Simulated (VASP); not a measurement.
Set up this calculation in VASP 6.6.1, as the native input.

* Task: single point
* Functional: PBE
* Potentials or basis: VASP PAW PBE potentials, release 64 (Bi_d, Pb_d, C)
* Cutoff: 600 eV
* k mesh: 8 × 8 × 8
* Occupations: gaussian, width 0.1 eV
* Spin: no spin polarisation
* Dipole correction: no
* Further INCAR settings: ALGO = Normal; EDIFF = 1e-06; NBANDS = 38

The structure of BiPb3C lies in POSCAR:

```
BiPb3C
1.0
    5.1474908880      0.0000000000      0.0000000000
    0.0000000000      5.1474908880      0.0000000000
    0.0000000000      0.0000000000      5.1474908880
Bi Pb C
1 3 1
Direct
    0.0000000000      0.0000000000      0.0000000000
    0.5000000000      0.0000000000      0.5000000000
    0.0000000000      0.5000000000      0.5000000000
    0.5000000000      0.5000000000      0.0000000000
    0.5000000000      0.5000000000      0.5000000000
```

One way to write it, as run:

INCAR

```
SYSTEM = BiPb3C
  PREC = Accurate
  ENCUT = 600
  EDIFF = 1E-6
  ISMEAR = 0
  SIGMA = 0.1
  LREAL = .False.
  LASPH = .True.
  NELM = 120
  ALGO = Normal
  ISIF = 2
  LWAVE = .False.
  LCHARG = .False.
  GGA = PE
  NBANDS = 38
  GGA_COMPAT = .False.
```

KPOINTS

```
Automatic mesh
0
Gamma
  8 8 8
  0 0 0
```

Potentials or basis: VASP PAW PBE potentials, release 64 (Bi_d, Pb_d, C).

Command:

```bash
$ cat potpaw_PBE.64/Bi_d/POTCAR potpaw_PBE.64/Pb_d/POTCAR potpaw_PBE.64/C/POTCAR > POTCAR
$ mpirun -np 1 vasp_std > vasp.out
```

Results of the run:

```
Pressure               : 0.0 GPa
Band gap on the k mesh : zero (an odd number of electrons rules out a gap without spin polarisation)
```

Caveat: spin-orbit coupling is left out, which moves the levels of the heavy elements.

Wall time 3.2 min on 1 thread of Intel(R) Xeon(R) Processor (Emerald Rapids), on a shared host, peak memory 0.38 GiB.
